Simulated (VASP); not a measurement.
Crystal: La3F.

```xyz
4
Lattice="0.0000 3.7362 3.7362 3.7362 0.0000 3.7362 3.7362 3.7362 0.0000" Properties=species:S:1:pos:R:3 pbc="T T T"
La    1.8681    1.8681    1.8681
La    5.6043    5.6043    5.6043
La    0.0000    0.0000    0.0000
F     3.7362    3.7362    3.7362
```

The cell was generated, and may not be a known phase.

* Program: VASP 6.6.1
* Task: relaxation of cell and atoms
* Functional: PBE
* Potentials or basis: VASP PAW PBE potentials, release 64 (La, F)
* Cutoff: 600 eV
* k mesh: 4 × 4 × 4
* Occupations: gaussian, width 0.1 eV
* Spin: no spin polarisation

At the start: pressure 1.4 GPa; volume 26.08 Å³/atom.

Task: Where does the relaxation end?

Result: Over 3 steps the energy falls by 7.2 meV/atom and the volume is 27.68 Å³/atom (+6.1 %); space group Fm-3m (No. 225, to 0.1 Å) before and after.

The path:
```tsv
step	energy change (eV)	largest force (eV/Å)	pressure (GPa)	volume (Å³)
1	0.0000	0.0000	1.42	104.31
2	-0.0215	0.0000	0.61	107.84
3	-0.0287	0.0000	0.21	110.71
```

Final structure:
```
CELL_PARAMETERS angstrom
0.00000 3.81107 3.81107
3.81107 0.00000 3.81107
3.81107 3.81107 0.00000
ATOMIC_POSITIONS crystal
La 0.25000 0.25000 0.25000
La 0.75000 0.75000 0.75000
La 0.00000 0.00000 0.00000
F 0.50000 0.50000 0.50000
```

Caveat: the k points lie up to 0.36 Å⁻¹ apart in the final cell, too coarse for converged energies and pressures of a metal.

The PBE cell relaxation behind this (4 atoms in its input) took 2.9 min of wall time on one MPI rank of Intel Xeon 8481C. Launch command: `mpirun -np 1 vasp_std > vasp.out`. The host was shared, so the time is rough.
